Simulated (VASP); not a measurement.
# Au in VASP: further runs

Runs on Au. Level: PBE. Tasks: single point.

Program: VASP 6.6.1. These are calculated values, not measurements. Logs are shortened: lines on timing, memory, paths and dates and some standing lists are left out, and cuts for length are marked.

## (1) The cell of the first run

The cell holds a slab with vacuum, 6 atoms: a = 2.940 Å, b = 2.940 Å, c = 28.003 Å, α = 90.00°, β = 90.00°, γ = 120.00°.

## (2) Single point, PBE

INCAR reads:

```
SYSTEM = Au
PREC = Accurate
ENCUT = 520
EDIFF = 1E-6
ISMEAR = -1
SIGMA = 0.05
LREAL = .False.
LASPH = .True.
NELM = 60
ALGO = Normal
ISIF = 2
LWAVE = .False.
LCHARG = .False.
LDIPOL = .True.
IDIPOL = 3
DIPOL = 0.5 0.5 0.500
GGA = PE
NBANDS = 42
```

KPOINTS reads:

```
Automatic mesh
0
Gamma
  13 13 1
  0 0 0
```

POSCAR reads:

```
Au
1.0
    2.9400990585      0.0000000000      0.0000000000
   -1.4700495293      2.5462004743      0.0000000000
    0.0000000000      0.0000000000     28.0029000000
Au
6
Direct
    0.1666666665      0.3333333335      0.2856846228
    0.5000000005      0.9999999995      0.3714107735
    0.8333333335      0.6666666665      0.4571369242
    0.1666666665      0.3333333335      0.5428630750
    0.5000000005      0.9999999995      0.6285892265
    0.8333333335      0.6666666665      0.7143153772
```

Potentials or basis: VASP PAW PBE potentials, release 64 (Au).

Started as:

```bash
cat potpaw_PBE.64/Au/POTCAR > POTCAR
mpirun -np 1 vasp_std > vasp.out
```

OUTCAR:

```text
SYSTEM = Au
   PREC = Accurate
   ENCUT = 520
   EDIFF = 1E-6
   ISMEAR = -1
   LREAL = .False.
   LASPH = .True.
   NELM = 60
   ISIF = 2
   GGA = PE

 ion  position               nearest neighbor table
   1  0.167  0.333  0.286-   2 2.94   2 2.94   2 2.94
   2  0.500  1.000  0.371-   1 2.94   1 2.94   3 2.94   3 2.94   3 2.94   1 2.94
   3  0.833  0.667  0.457-   2 2.94   2 2.94   2 2.94   4 2.94   4 2.94   4 2.94
   4  0.167  0.333  0.543-   3 2.94   3 2.94   3 2.94   5 2.94   5 2.94   5 2.94
   5  0.500  1.000  0.629-   6 2.94   6 2.94   6 2.94   4 2.94   4 2.94   4 2.94
   6  0.833  0.667  0.714-   5 2.94   5 2.94   5 2.94

  LATTYP: Found a hexagonal cell.
 ALAT       =     2.9400990585
 C/A-ratio  =     9.5244750067

  Lattice vectors:

 A1 = (   2.9400990585,   0.0000000000,   0.0000000000)
 A2 = (  -1.4700495293,   2.5462004743,   0.0000000000)
 A3 = (   0.0000000000,   0.0000000000,  28.0029000000)

Analysis of symmetry for initial positions (statically):
=====================================================================
 Subroutine PRICEL returns:
 Original cell was already a primitive cell.

 Routine SETGRP: Setting up the symmetry group for a
 hexagonal supercell.

 Subroutine GETGRP returns: Found 12 space group operations
 (whereof  4 operations were pure point group operations)
 out of a pool of 24 trial point group operations.

The static configuration has the point symmetry C_2h.
 The point group associated with its full space group is D_3d.

Analysis of symmetry for dynamics (positions and initial velocities):
=====================================================================
 Subroutine PRICEL returns:
 Original cell was already a primitive cell.

 Routine SETGRP: Setting up the symmetry group for a
 hexagonal supercell.

 Subroutine GETGRP returns: Found 12 space group operations
 (whereof  4 operations were pure point group operations)
 out of a pool of 24 trial point group operations.

The dynamic configuration has the point symmetry C_2h.
 The point group associated with its full space group is D_3d.

 Subroutine INISYM returns: Found 12 space group operations
 (whereof  4 operations are pure point group operations),
 and found     1 'primitive' translations

----------------------------------------------------------------------------------------

                                     Primitive cell

  volume of cell :     209.6320

  direct lattice vectors                    reciprocal lattice vectors
     2.940099058  0.000000000  0.000000000     0.340124594  0.196371026  0.000000000
    -1.470049529  2.546200474  0.000000000     0.000000000  0.392742052  0.000000000
     0.000000000  0.000000000 28.002900000     0.000000000  0.000000000  0.035710587

  length of vectors
     2.940099058  2.940099059 28.002900000     0.392742052  0.392742052  0.035710587

  position of ions in fractional coordinates (direct lattice)
     0.166666666  0.333333334  0.285684623
     0.500000001  0.999999999  0.371410774
     0.833333334  0.666666666  0.457136924
     0.166666666  0.333333334  0.542863075
     0.500000001  0.999999999  0.628589226
     0.833333334  0.666666666  0.714315377

  ion indices of the primitive-cell ions
   primitive index   ion index
                 1           1
                 2           2
                 3           3
                 4           4
                 5           5
                 6           6

----------------------------------------------------------------------------------------

 KPOINTS: Automatic mesh

Automatic generation of k-mesh.
 Grid dimensions read from file:
 generate k-points for:   13   13    1

 Generating k-lattice:

  Cartesian coordinates                     Fractional coordinates (reciprocal lattice)
     0.026163430  0.015105464  0.000000000     0.076923077  0.000000000  0.000000000
     0.000000000  0.030210927  0.000000000     0.000000000  0.076923077  0.000000000
     0.000000000  0.000000000  0.035710587     0.000000000  0.000000000  1.000000000

  Length of vectors
     0.030210927  0.030210927  0.035710587

  Shift w.r.t. Gamma in fractional coordinates (k-lattice)
     0.000000000  0.000000000  0.000000000

 Subroutine IBZKPT returns following result:
 ===========================================

 Found     21 irreducible k-points:

 Following reciprocal coordinates:
            Coordinates               Weight
  0.000000  0.000000  0.000000      1.000000
  0.076923  0.000000  0.000000      6.000000
  0.153846  0.000000  0.000000      6.000000
  0.230769  0.000000  0.000000      6.000000
  0.307692  0.000000  0.000000      6.000000
  0.384615  0.000000  0.000000      6.000000
[... 13 lines left out ...]
  0.384615  0.230769  0.000000      6.000000
  0.307692  0.307692  0.000000      6.000000
   k-points           NKPTS =     21   k-points in BZ     NKDIM =     21   number of bands    NBANDS=     42
   number of dos      NEDOS =    301   number of ions     NIONS =      6
   total plane-waves  NPLWV = 120960
   dimension x,y,z NGX =    24 NGY =   24 NGZ =  210
   dimension x,y,z NGXF=    48 NGYF=   48 NGZF=  420
   ions per type =               6
   NGX,Y,Z   is equivalent  to a cutoff of  13.57, 13.57, 12.47 a.u.
   NGXF,Y,Z  is equivalent  to a cutoff of  27.14, 27.14, 24.93 a.u.
 SYSTEM =  Au
   PREC   = accura    normal or accurate (medium, high low for compatibility)
   ISTART =      0    job   : 0-new  1-cont  2-samecut
   ICHARG =      2    charge: 1-file 2-atom 10-const
   ISPIN  =      1    spin polarized calculation?
   LNONCOLLINEAR =      F non collinear calculations
   LSORBIT =      F    spin-orbit coupling
   LASPH  =      T    aspherical Exc in radial PAW
   ENCUT  =  520.0 eV  38.22 Ry    6.18 a.u.   5.47  5.47 52.07*2*pi/ulx,y,z
   NELM   =     60;   NELMIN=  2; NELMDL= -5     # of ELM steps
   EDIFF  = 0.1E-05   stopping-criterion for ELM
   LREAL  =      F    real-space projection
   EDIFFG = 0.1E-04   stopping-criterion for IOM
   NSW    =      0    number of steps for IOM
   IBRION =     -1    ionic relax: 0-MD 1-quasi-New 2-CG
   NFREE  =      0    steps in history (QN), initial steepest desc. (CG)
   ISIF   =      2    stress and relaxation
   ISYM   =      2    0-nonsym 1-usesym 2-fastsym
   POTIM  = 0.5000    time-step for ionic-motion
   TEBEG  =    0.0;   TEEND  =   0.0 temperature during run
   PSTRESS=    0.0 pullay stress
   NELECT =      66.0000    total number of electrons
   NUPDOWN=      -1.0000    fix difference up-down
   EMIN   =  10.00;   EMAX   =-10.00  energy-range for DOS
   EFERMI =   0.00;   METHOD = LEGACY
   ISMEAR =    -1;   SIGMA  =   0.05  broadening in eV -4-tet -1-fermi 0-gaus
   EFERMI_NEDOS =   21; number of points for ismear=-14 and -15
   IALGO  =     38    algorithm
   IMIX   =      4    mixing-type and parameters
     AMIX     =   0.40;   BMIX     =  1.00
     AMIX_MAG =   1.60;   BMIX_MAG =  1.00
  volume/ion in A,a.u.               =      34.94       235.78
  Fermi-wavevector in a.u.,A,eV,Ry     =   1.113705  2.104598 16.875843  1.240339
  Thomas-Fermi vector in A             =   2.250293
   LORBIT       =      0    0 simple, 1 ext, 2 COOP (PROOUT), +10 PAW based schemes
   GGA     = PE    functional components
   LHFCALC =     F    Hartree Fock is set to
   AEXX    =    0.0000 exact exchange contribution
   IVDW    =     0    specifies the selected vdW correction
   LEPSILON=     F    determine dielectric tensor
   LRPA    =     F    only Hartree local field effects (RPA)
 non-spin polarized calculation
  energy-cutoff  :      520.00
  volume of cell :      209.63
 maximum number of plane-waves:      5769
 NGX is ok and might be reduce to    24

 number of electron      66.0000005 magnetization

 dipolmoment           0.000000      0.000000      0.000000 electrons x Angstroem

 Free energy of the ion-electron system (eV)
  ---------------------------------------------------
  ext. energy  EPLUGINS =         0.00000000
  ---------------------------------------------------
  free energy    TOTEN  =       -18.68024630 eV

  energy without entropy =      -18.66423518  energy(sigma->0) =      -18.67224074

 E-fermi :   1.8438     XC(G=0):  -6.9316

 val. band max:        1.8154030871   @ k =   0.4615   0.0000   0.0000
 cond. band min:       1.8621623756   @ k =   0.1538   0.1538   0.0000
 fundamental gap:      0.0467592885
 Fermi energy:         1.8437628047

 k-point     1 :       0.0000    0.0000    0.0000
  band No.  band energies     occupation
      1      -7.2279      2.00000
      2      -6.5893      2.00000
      3      -5.7802      2.00000
      4      -5.1422      2.00000
      5      -4.7901      2.00000
      6      -4.7586      2.00000
[... 34 lines left out ...]
     41       7.7419      0.00000
     42       9.4227      0.00000

 k-point     2 :       0.0769    0.0000    0.0000
  band No.  band energies     occupation
      1      -7.0548      2.00000
      2      -6.4203      2.00000
      3      -5.6133      2.00000
      4      -4.9824      2.00000
      5      -4.6370      2.00000
      6      -4.6031      2.00000
[... 34 lines left out ...]
     41       7.8641      0.00000
     42       9.4913      0.00000

 k-point     3 :       0.1538    0.0000    0.0000
  band No.  band energies     occupation
      1      -6.5596      2.00000
      2      -5.9457      2.00000
      3      -5.1591      2.00000
      4      -4.5613      2.00000
      5      -4.2291      2.00000
      6      -4.1930      2.00000
[... 34 lines left out ...]
     41       8.2329      0.00000
     42       9.8248      0.00000

 k-point     4 :       0.2308    0.0000    0.0000
  band No.  band energies     occupation
      1      -5.8368      2.00000
      2      -5.2958      2.00000
      3      -4.6260      2.00000
      4      -4.1629      2.00000
      5      -3.8215      2.00000
      6      -3.7468      2.00000
[... 709 lines left out ...]
     41       8.0735      0.00000
     42       8.5782      0.00000

 k-point    20 :       0.3846    0.2308    0.0000
  band No.  band energies     occupation
      1      -4.0815      2.00000
      2      -4.0359      2.00000
      3      -3.7020      2.00000
      4      -3.6610      2.00000
      5      -3.6301      2.00000
      6      -3.3764      2.00000
[... 34 lines left out ...]
     41       7.8086      0.00000
     42       7.9532      0.00000

 k-point    21 :       0.3077    0.3077    0.0000
  band No.  band energies     occupation
      1      -3.8614      2.00000
      2      -3.8562      2.00000
      3      -3.6602      2.00000
      4      -3.5053      2.00000
      5      -3.4769      2.00000
      6      -3.2715      2.00000
[... 34 lines left out ...]
     41       7.5797      0.00000
     42       8.2150      0.00000

------------------------ aborting loop because EDIFF is reached ----------------------------------------

 vacuum level on the upper side and lower side of the slab       (xc-potential included)        -0.166        -0.166

  FORCE on cell =-STRESS in cart. coord.  units (eV):
  Direction    XX          YY          ZZ          XY          YZ          ZX
  --------------------------------------------------------------------------------------
  -------------------------------------------------------------------------------------
  Total       -2.5720209     -2.5720209     -0.0917916      0.0000000     -0.0000000     -0.0000000
  in kB      -19.6574647    -19.6574647     -0.7015454      0.0000000     -0.0000000     -0.0000000
  external PRESSURE =     -13.3388249 kB  Pullay stress =       0.0000000 kB

 VOLUME and BASIS-vectors are now :
 -----------------------------------------------------------------------------
  energy-cutoff  :      520.00
  volume of cell :      209.63
      direct lattice vectors                 reciprocal lattice vectors
     2.940099058  0.000000000  0.000000000     0.340124594  0.196371026  0.000000000
    -1.470049529  2.546200474  0.000000000     0.000000000  0.392742052  0.000000000
     0.000000000  0.000000000 28.002900000     0.000000000  0.000000000  0.035710587

 POSITION                                       TOTAL-FORCE (eV/Angst)
 -----------------------------------------------------------------------------------
     -0.00000      0.84873      8.00000        -0.000000      0.000000     -0.033025
      0.00000      2.54620     10.40058        -0.000000      0.000000      0.074501
      1.47005      1.69747     12.80116        -0.000000      0.000000     -0.054967
     -0.00000      0.84873     15.20174         0.000000     -0.000000      0.054967
      0.00000      2.54620     17.60232         0.000000     -0.000000     -0.074501
      1.47005      1.69747     20.00290         0.000000      0.000000      0.033025
 -----------------------------------------------------------------------------------
    total drift:                               -0.000001      0.000000      0.000021

  FREE ENERGIE OF THE ION-ELECTRON SYSTEM (eV)
  ---------------------------------------------------
  free  energy   TOTEN  =       -18.6802462974 eV

  energy  without entropy=      -18.6642351751  energy(sigma->0) =      -18.67224074

 vacuum level on the upper side and lower side of the slab         7.051         7.051
```

Wall time 1.7 min (1 thread of Intel Xeon 6975P-C (Granite Rapids), shared host); peak memory 0.4 GiB.

What came out:

| Item | Value |
| --- | --- |
| Free energy | -18.6802 eV |
| Largest force | 0.075 eV/Å |
| Band gap on the k mesh | zero (bands 33 and 34 overlap by 4.87 eV) |

Forces on the atoms (eV/Å):
```
Au   0.000  0.000 -0.033
Au   0.000  0.000  0.075
Au   0.000  0.000 -0.055
Au   0.000  0.000  0.055
Au   0.000  0.000 -0.075
Au   0.000  0.000  0.033
```

Caveat: spin-orbit coupling is left out, which moves the levels of the heavy elements.

## (3) Single point, PBE

INCAR reads:

```
SYSTEM = Au
  ALGO = Normal
  DIPOL = 0.5 0.5 0.500
  EDIFF = 1E-6
  ENCUT = 520
  GGA = PE
  IDIPOL = 3
  ISIF = 2
  ISMEAR = -1
  LASPH = .TRUE.
  LCHARG = .TRUE.
  LDIPOL = .TRUE.
  LELF = .TRUE.
  LREAL = .FALSE.
  LVACPOTAV = .TRUE.
  LVHAR = .TRUE.
  LWAVE = .FALSE.
  NBANDS = 42
  NELM = 60
  PREC = Accurate
  SIGMA = 0.05
```

KPOINTS reads:

```
k-points
0
G
  13 13 1
  0 0 0
```

POSCAR reads:

```
Au
1.0
    2.9400990585      0.0000000000      0.0000000000
   -1.4700495293      2.5462004743      0.0000000000
    0.0000000000      0.0000000000     28.0029000000
Au
6
Direct
    0.1666666667      0.3333333333      0.2854614980
    0.5000000000      1.0000000000      0.3716595858
    0.8333333333      0.6666666667      0.4570380304
    0.1666666667      0.3333333333      0.5429619659
    0.5000000000      1.0000000000      0.6283404141
    0.8333333333      0.6666666667      0.7145385050
```

Potentials or basis: VASP PAW PBE potentials, release 64 (Au).

Started as:

```bash
cat potpaw_PBE.64/Au/POTCAR > POTCAR
mpirun -np 1 vasp_std > vasp.out
```

It took 1.9 min on 1 thread of Intel Xeon 6975P-C (Granite Rapids), shared host; peak memory 0.4 GiB.

It converged, with:

```yaml
Free_energy: -18.6811 eV
Largest_force: 0.006 eV/Å
Band_gap_on_the_k_mesh: zero (bands 33 and 34 overlap by 4.87 eV)
```

Forces in eV/Å, atoms in the order of the input:
```
Au   0.000  0.000  0.006
Au   0.000  0.000  0.001
Au   0.000  0.000  0.000
Au   0.000  0.000  0.000
Au   0.000  0.000 -0.001
Au   0.000  0.000 -0.006
```

Levels at points of the mesh, in eV from the Fermi level:
| k point | band 32 | band 33 | band 34 | band 35 | band 36 | band 37 |
| --- | --- | --- | --- | --- | --- | --- |
| (0.00, 0.00, 0.00) | -2.02 | -2.02 | -1.90 | -1.90 | -0.58 | 0.17 |

Caveat: spin-orbit coupling is left out, which moves the levels of the heavy elements.

(Part 1 of 2 ends here.)

The gap in the log of VASP goes by the Fermi energy; the results here count the filled bands.